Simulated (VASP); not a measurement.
# MnS (P-6m2) in VASP: a series of runs

MnS is run at these levels: PBE+U; tasks: single point.

Everything below comes from runs of VASP 6.6.1. Logs are shortened: lines on timing, memory, paths and dates and some standing lists are left out, and cuts for length are marked.

### Step 1. The cell of the first run

It takes space group P-6m2 (No. 187, hexagonal). The conventional cell has a = 3.569 Å, b = 3.569 Å, c = 3.483 Å, α = 90.00°, β = 90.00°, γ = 120.00°. Mn (site symmetry -6m2) has 6 S at 2.70 Å and 8 Mn at 3.48 to 3.57 Å within 3.6 Å. S (site symmetry -6m2) has 6 Mn at 2.70 Å and 8 S at 3.48 to 3.57 Å within 3.6 Å.

### Step 2. Single point, PBE+U, collinear spin, ferromagnetic start

File INCAR:

```
PREC = Accurate
ENCUT = 500
EDIFF = 1E-6
ISMEAR = 0
SIGMA = 0.05
LREAL = False
LASPH = True
NELM = 200
ALGO = Normal
ISIF = 2
LWAVE = False
LCHARG = False
ISPIN = 2
MAGMOM = 5 0
LORBIT = 11
LMAXMIX = 4
LDAU = True
LDAUTYPE = 2
LDAUL = 2 -1
LDAUU = 7 0
LDAUJ = 0 0
LDAUPRINT = 1
GGA = PE
NBANDS = 20
GGA_COMPAT = False
```

File KPOINTS:

```
regular mesh
0
Gamma
  6 6 6
```

File POSCAR:

```
MnS
1.0
    3.5687095200      0.0000000000      0.0000000000
   -1.7843547600      3.0905931100      0.0000000000
    0.0000000000      0.0000000000      3.4828836900
Mn S
1 1
Direct
    0.0000000000      0.0000000000      0.0000000000
    0.6666666667      0.3333333333      0.5000000000
```

Potentials or basis: VASP PAW PBE potentials, release 64 (Mn_pv, S).

On the command line:

```sh
cat potpaw_PBE.64/Mn_pv/POTCAR potpaw_PBE.64/S/POTCAR > POTCAR
mpirun -np 1 vasp_std > vasp.out
```

OUTCAR:

```text
PREC = Accurate
   ENCUT = 500
   EDIFF = 1E-6
   ISMEAR = 0
   LREAL = False
   LASPH = True
   NELM = 200
   ISIF = 2
   ISPIN = 2
   LORBIT = 11
   GGA = PE

 ion  position               nearest neighbor table
   1  0.000  0.000  0.000-   2 2.70   2 2.70   2 2.70   2 2.70   2 2.70   2 2.70
   2  0.667  0.333  0.500-   1 2.70   1 2.70   1 2.70   1 2.70   1 2.70   1 2.70

  LATTYP: Found a hexagonal cell.
 ALAT       =     3.5687095200
 C/A-ratio  =     0.9759504579

  Lattice vectors:

 A1 = (   3.5687095200,   0.0000000000,   0.0000000000)
 A2 = (  -1.7843547600,   3.0905931100,   0.0000000000)
 A3 = (   0.0000000000,   0.0000000000,   3.4828836900)

Analysis of symmetry for initial positions (statically):
=====================================================================
 Subroutine PRICEL returns:
 Original cell was already a primitive cell.

 Routine SETGRP: Setting up the symmetry group for a
 hexagonal supercell.

 Subroutine GETGRP returns: Found 12 space group operations
 (whereof 12 operations were pure point group operations)
 out of a pool of 24 trial point group operations.

The static configuration has the point symmetry D_3h.

Analysis of symmetry for dynamics (positions and initial velocities):
=====================================================================
 Subroutine PRICEL returns:
 Original cell was already a primitive cell.

 Routine SETGRP: Setting up the symmetry group for a
 hexagonal supercell.

 Subroutine GETGRP returns: Found 12 space group operations
 (whereof 12 operations were pure point group operations)
 out of a pool of 24 trial point group operations.

The dynamic configuration has the point symmetry D_3h.

Analysis of structural, dynamic, and magnetic symmetry:
=====================================================================
 Subroutine PRICEL returns:
 Original cell was already a primitive cell.

 Routine SETGRP: Setting up the symmetry group for a
 hexagonal supercell.

 Subroutine GETGRP returns: Found 12 space group operations
 (whereof 12 operations were pure point group operations)
 out of a pool of 24 trial point group operations.

The overall configuration has the point symmetry D_3h.

 Subroutine INISYM returns: Found 12 space group operations
 (whereof 12 operations are pure point group operations),
 and found     1 'primitive' translations

----------------------------------------------------------------------------------------

                                     Primitive cell

  volume of cell :      38.4142

  direct lattice vectors                    reciprocal lattice vectors
     3.568709520  0.000000000  0.000000000     0.280213336  0.161781245  0.000000000
    -1.784354760  3.090593110  0.000000000     0.000000000  0.323562489  0.000000000
     0.000000000  0.000000000  3.482883690     0.000000000  0.000000000  0.287118402

  length of vectors
     3.568709520  3.568709526  3.482883690     0.323562490  0.323562489  0.287118402

  position of ions in fractional coordinates (direct lattice)
     0.000000000  0.000000000  0.000000000
     0.666666667  0.333333333  0.500000000

  ion indices of the primitive-cell ions
   primitive index   ion index
                 1           1
                 2           2

----------------------------------------------------------------------------------------

 KPOINTS: regular mesh

Automatic generation of k-mesh.
 Grid dimensions read from file:
 generate k-points for:    6    6    6

 Generating k-lattice:

  Cartesian coordinates                     Fractional coordinates (reciprocal lattice)
     0.046702223  0.026963541  0.000000000     0.166666667  0.000000000  0.000000000
[... 57 lines left out ...]
   ENCUT  =  500.0 eV  36.75 Ry    6.06 a.u.   6.51  6.51  6.35*2*pi/ulx,y,z
   NELM   =    200;   NELMIN=  2; NELMDL= -5     # of ELM steps
   EDIFF  = 0.1E-05   stopping-criterion for ELM
   LREAL  =      F    real-space projection
[... 7 lines left out ...]
   TEBEG  =    0.0;   TEEND  =   0.0 temperature during run
   PSTRESS=    0.0 pullay stress
   NELECT =      19.0000    total number of electrons
   NUPDOWN=      -1.0000    fix difference up-down
   EMIN   =  10.00;   EMAX   =-10.00  energy-range for DOS
   EFERMI =   0.00;   METHOD = LEGACY
   ISMEAR =     0;   SIGMA  =   0.05  broadening in eV -4-tet -1-fermi 0-gaus
   EFERMI_NEDOS =   21; number of points for ismear=-14 and -15
   IALGO  =     38    algorithm
   IMIX   =      4    mixing-type and parameters
     AMIX     =   0.40;   BMIX     =  1.00
     AMIX_MAG =   1.60;   BMIX_MAG =  1.00
  volume/ion in A,a.u.               =      19.21       129.62
  Fermi-wavevector in a.u.,A,eV,Ry     =   1.294679  2.446588 22.805992  1.676193
  Thomas-Fermi vector in A             =   2.426246
   LORBIT       =     11    0 simple, 1 ext, 2 COOP (PROOUT), +10 PAW based schemes
 LDA+U is selected, type is set to LDAUTYPE =  2
   angular momentum for each species LDAUL =     2   -1
   U (eV)           for each species LDAUU =   7.0  0.0
   J (eV)           for each species LDAUJ =   0.0  0.0
   GGA     = PE    functional components
   LHFCALC =     F    Hartree Fock is set to
   AEXX    =    0.0000 exact exchange contribution
   IVDW    =     0    specifies the selected vdW correction
   LEPSILON=     F    determine dielectric tensor
   LRPA    =     F    only Hartree local field effects (RPA)
 spin polarized calculation
 Gauss-broadening in eV      SIGMA  =   0.05
  energy-cutoff  :      500.00
  volume of cell :       38.41
 maximum number of plane-waves:       997
 NGX is ok and might be reduce to    28

atom =   1  type =  1  l = 2

 onsite density matrix

spin component  1

  0.9455 -0.0000 -0.0000 -0.0000 -0.0000
 -0.0000  0.9603  0.0000 -0.0000  0.0000
 -0.0000  0.0000  0.9439 -0.0000  0.0000
 -0.0000 -0.0000 -0.0000  0.9603 -0.0000
 -0.0000  0.0000  0.0000 -0.0000  0.9455

spin component  2

  0.0166  0.0000  0.0000  0.0000 -0.0000
  0.0000  0.0427 -0.0000  0.0000 -0.0000
  0.0000 -0.0000  0.0099  0.0000  0.0000
  0.0000  0.0000  0.0000  0.0427 -0.0000
 -0.0000 -0.0000  0.0000 -0.0000  0.0166

 occupancies and eigenvectors

  o =  0.0099  v =  0.0000  0.0000  0.0000  0.0000  0.0000  0.0000 -0.0000 -1.0000 -0.0000  0.0000      0.0000  0.0000  0.0000  0.0000  0.0000  0.0000  0.0000  0.0000  0.0000  0.0000
  o =  0.0166  v =  0.0000  0.0000  0.0000  0.0000  0.0000  0.0060  0.0000  0.0000  0.0000  1.0000      0.0000  0.0000  0.0000  0.0000  0.0000  0.0000  0.0000  0.0000  0.0000  0.0000
  o =  0.0166  v =  0.0000  0.0000  0.0000  0.0000  0.0000  1.0000 -0.0000 -0.0000 -0.0000 -0.0060      0.0000  0.0000  0.0000  0.0000  0.0000  0.0000  0.0000  0.0000  0.0000  0.0000
  o =  0.0427  v =  0.0000  0.0000  0.0000  0.0000  0.0000  0.0000 -0.0000  0.0000  1.0000 -0.0000      0.0000  0.0000  0.0000  0.0000  0.0000  0.0000  0.0000  0.0000  0.0000  0.0000
  o =  0.0427  v =  0.0000  0.0000  0.0000  0.0000  0.0000 -0.0000 -1.0000  0.0000 -0.0000  0.0000      0.0000  0.0000  0.0000  0.0000  0.0000  0.0000  0.0000  0.0000  0.0000  0.0000
  o =  0.9439  v =  0.0000  0.0000  1.0000 -0.0000 -0.0000  0.0000  0.0000  0.0000  0.0000  0.0000      0.0000  0.0000  0.0000  0.0000  0.0000  0.0000  0.0000  0.0000  0.0000  0.0000
  o =  0.9455  v =  1.0000  0.0000  0.0000  0.0000  0.0000  0.0000  0.0000  0.0000  0.0000  0.0000      0.0000  0.0000  0.0000  0.0000  0.0000  0.0000  0.0000  0.0000  0.0000  0.0000
  o =  0.9455  v =  0.0000  0.0000 -0.0000 -0.0000 -1.0000  0.0000  0.0000  0.0000  0.0000  0.0000      0.0000  0.0000  0.0000  0.0000  0.0000  0.0000  0.0000  0.0000  0.0000  0.0000
  o =  0.9603  v =  0.0000 -0.0000 -0.0000 -1.0000  0.0000  0.0000  0.0000  0.0000  0.0000  0.0000      0.0000  0.0000  0.0000  0.0000  0.0000  0.0000  0.0000  0.0000  0.0000  0.0000
  o =  0.9603  v =  0.0000 -1.0000  0.0000  0.0000 -0.0000  0.0000  0.0000  0.0000  0.0000  0.0000      0.0000  0.0000  0.0000  0.0000  0.0000  0.0000  0.0000  0.0000  0.0000  0.0000

 number of electron      19.0000018 magnetization       5.0000008

 Free energy of the ion-electron system (eV)
  ---------------------------------------------------
  ext. energy  EPLUGINS =         0.00000000
  ---------------------------------------------------
  free energy    TOTEN  =       -11.89866784 eV

  energy without entropy =      -11.89866784  energy(sigma->0) =      -11.89866784

 E-fermi :   5.7117     XC(G=0): -10.1784

 val. band max:        5.5072286087   @ k =   0.0000   0.0000   0.5000
 cond. band min:       5.9215806407   @ k =   0.5000   0.0000   0.5000
 fundamental gap:      0.4143520320
 Fermi energy:         5.7117270793

 spin component 1

 k-point     1 :       0.0000    0.0000    0.0000
  band No.  band energies     occupation
      1     -45.4145      1.00000
      2     -45.4145      1.00000
      3     -45.3102      1.00000
      4      -7.9392      1.00000
      5      -0.9849      1.00000
      6      -0.9526      1.00000
[... 1097 lines left out ...]
     19      21.9857      0.00000
     20      22.2384      0.00000

 [... further k-points ...]

------------------------ aborting loop because EDIFF is reached ----------------------------------------

  FORCE on cell =-STRESS in cart. coord.  units (eV):
  Direction    XX          YY          ZZ          XY          YZ          ZX
  --------------------------------------------------------------------------------------
  -------------------------------------------------------------------------------------
  Total        0.9520660      0.9520660     -1.5396568      0.0000000      0.0000000      0.0000000
  in kB       39.7086960     39.7086962    -64.2158881      0.0000000      0.0000000      0.0000000
  external PRESSURE =       5.0671680 kB  Pullay stress =       0.0000000 kB

 VOLUME and BASIS-vectors are now :
 -----------------------------------------------------------------------------
  energy-cutoff  :      500.00
  volume of cell :       38.41
      direct lattice vectors                 reciprocal lattice vectors
     3.568709520  0.000000000  0.000000000     0.280213336  0.161781245  0.000000000
    -1.784354760  3.090593110  0.000000000     0.000000000  0.323562489  0.000000000
     0.000000000  0.000000000  3.482883690     0.000000000  0.000000000  0.287118402

 POSITION                                       TOTAL-FORCE (eV/Angst)
 -----------------------------------------------------------------------------------
      0.00000      0.00000      0.00000        -0.000000      0.000000      0.000000
      1.78435      1.03020      1.74144         0.000000      0.000000      0.000000
 -----------------------------------------------------------------------------------
    total drift:                               -0.000000     -0.000000      0.000000

  FREE ENERGIE OF THE ION-ELECTRON SYSTEM (eV)
  ---------------------------------------------------
  free  energy   TOTEN  =       -11.8986678415 eV

  energy  without entropy=      -11.8986678415  energy(sigma->0) =      -11.89866784

 total charge

# of ion       s       p       d       tot
------------------------------------------
    1        0.204   6.146   4.868  11.219
    2        1.329   2.434   0.000   3.762
--------------------------------------------------
tot          1.533   8.580   4.868  14.981

 magnetization (x)

# of ion       s       p       d       tot
------------------------------------------
    1        0.041   0.033   4.617   4.690
    2        0.016   0.024   0.000   0.040
--------------------------------------------------
tot          0.056   0.057   4.617   4.730
```

Run time: 63 s. Hardware: 1 thread of Intel Xeon 8259CL, shared host; peak memory 0.19 GiB.

Results:

```
Free energy                                           : -11.8987 eV
Pressure                                              : 0.5 GPa
Band gap on the k mesh                                : 0.41 eV (least direct gap 0.69 eV)
Net moment                                            : 5.00 μB per cell
Site moments                                          : Mn +4.69; S +0.04 μB
Valence electrons inside the program's atomic spheres : Mn 11.22; S 3.76
```

Stress tensor (GPa, compression positive):
```
 3.97  0.00  0.00
 0.00  3.97  0.00
 0.00  0.00 -6.42
```

Levels at points of the mesh, in eV from the valence-band top:
Spin up:
| k point | band 8 | band 9 | band 10 | band 11 | band 12 | band 13 | band 14 | band 15 | band 16 | band 17 |
| --- | --- | --- | --- | --- | --- | --- | --- | --- | --- | --- |
| (0.00, 0.00, 0.00) | -6.04 | -6.04 | -1.81 | -0.37 | -0.37 | 0.80 | 6.28 | 7.34 | 7.34 | 11.70 |
| (0.50, 0.00, 0.00) | -6.10 | -5.96 | -4.73 | -1.85 | -0.25 | 2.85 | 6.09 | 7.14 | 7.64 | 11.31 |
| (0.00, 0.00, 0.50) | -6.29 | -6.29 | -5.17 | 0.00 | 0.00 | 5.17 | 5.90 | 9.30 | 9.30 | 9.96 |
| (0.50, 0.00, 0.50) | -5.92 | -5.73 | -3.84 | -3.58 | -0.28 | 0.41 | 5.43 | 6.02 | 7.50 | 12.90 |
Spin down:
```csv
k point,band 5,band 6,band 7,band 8,band 9,band 10
"(0.00, 0.00, 0.00)",-1.65,-1.07,-1.07,1.35,2.93,4.37
"(0.50, 0.00, 0.00)",-5.23,-1.74,-1.36,1.94,4.07,4.38
"(0.00, 0.00, 0.50)",-5.93,-0.58,-0.58,3.46,3.46,4.21
"(0.50, 0.00, 0.50)",-4.38,-4.08,-1.63,1.02,4.23,4.78
```

Eigenvalues of the final occupation matrices:
```
    site  spin  trace               eigenvalues
site 1 d     1   4.76  0.94 0.95 0.95 0.96 0.96
site 1 d     2   0.13  0.01 0.02 0.02 0.04 0.04
```

Caveat: the stress differs along the axes, from -6 to 4 GPa; a cell with one magnetic atom can't hold antiferromagnetic order, which such compounds often take. The state reached can hang on the start; a lower one may exist.

[end of part 1 of 2]
